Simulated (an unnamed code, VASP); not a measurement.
## Two plane-wave programs on CaCu3C2

```xyz
6
Lattice="5.3158 0.0000 0.0000 -2.6579 4.6037 0.0000 0.0000 0.0000 3.5310" Properties=species:S:1:pos:R:3 pbc="T T T"
Ca    0.0000    0.0000    0.0000
Cu   -1.3290    2.3018    1.7655
Cu    1.3290    2.3018    1.7655
Cu    2.6579    0.0000    1.7655
C     0.0000    3.0691    0.0000
C     2.6579    1.5346    0.0000
```

Change from the starting cell: species swapped into the TbSi2Rh3 type (P6/mmm, No. 191).

Alike in both runs: task relaxation of cell and atoms; functional PBE; k mesh 6 × 6 × 6; occupations gaussian, width 0.1 eV; no spin polarisation.

|  | VASP | unnamed code |
| --- | --- | --- |
| version | VASP 6.6.1 | unnamed code |
| potentials or method | VASP PAW PBE potentials, release 64 (Ca_sv, Cu, C), cutoff 600 eV | scalar-relativistic, plane waves, PAW |
| valence electrons in the cell | 51 | 75 |

```tsv
	VASP	unnamed code	unnamed code less VASP
gap on the k mesh at the Fermi level, each at its own relaxed structure (eV)	none	none	-
relaxed volume (Å³/atom)	11.83	11.79	-0.041
relaxed length of the cell vector where the two differ most in proportion (Å)	3.056	3.037	-0.0188
```

A gap of «none» marks a metal or a gap that the smearing closes. VASP's potentials hold 51 valence electrons a cell and the unnamed code's 75, so a difference there can come from the potentials and not from the codes.

Noted on VASP's run: the volume moved by over 15 %.

Time and hardware:

|  | VASP | unnamed code |
| --- | --- | --- |
| wall time | not given | 49 s |
| run on | 1 core | 1 thread |
| processor | virtual AMD Turin | Arm Neoverse V1 |
| launch command | `mpirun -np 1 vasp_std > vasp.out` | `dft run input.yaml --threads 1 --pin off --max-ram 2560MiB --backend cpu --events-out ev --progress --plain --runs-dir out` |

Each run was timed once on a host shared with other jobs, which can slow it. The unnamed code's time covers its whole relaxation, of 7 steps. The unnamed code was a development build. These times show the scale of the cost.
